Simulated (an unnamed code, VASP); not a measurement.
**TiB2 in VASP and in the unnamed code**

```
Ti B
1.0
     2.93814    0.00000    0.00000
    -1.46907    2.54450    0.00000
     0.00000    0.00000    3.08214
Ti B
1 2
Direct
  0.00000 0.00000 0.00000
  0.33333 0.66667 0.50000
  0.66667 0.33333 0.50000
```

Alike in both runs: task single point; functional PBE; k mesh 14 × 14 × 11; occupations fermi-dirac, width 0.05 eV; no spin polarisation.

|  | VASP | unnamed code |
| --- | --- | --- |
| version | VASP 6.6.1 | unnamed code |
| potentials or method | VASP PAW PBE potentials, release 64 (Ti_sv, B), cutoff 500 eV | all-electron LAPW, scalar-relativistic |

```csv
,VASP,unnamed code,unnamed code less VASP
pressure (GPa),33.6,33.4,-0.21
"traceless stress, the component that is largest in VASP (GPa)",-0.06,0.01,+0.068
```

Both programs put the cell under a high pressure, so it lies far from rest at this level. The unnamed code ran all-electron here, and VASP with PAW potentials.

Time and hardware:

- unnamed code: 20 s of wall time on 1 thread of an Arm Neoverse V2, started by `dft run input.yaml --threads 1 --pin off --max-ram 3072MiB --backend cpu --events-out ev --progress --plain --runs-dir out`.

Each time is that of a single run on a shared host, so it is rough. A time includes anything else that the run computed. The unnamed code was a development build.
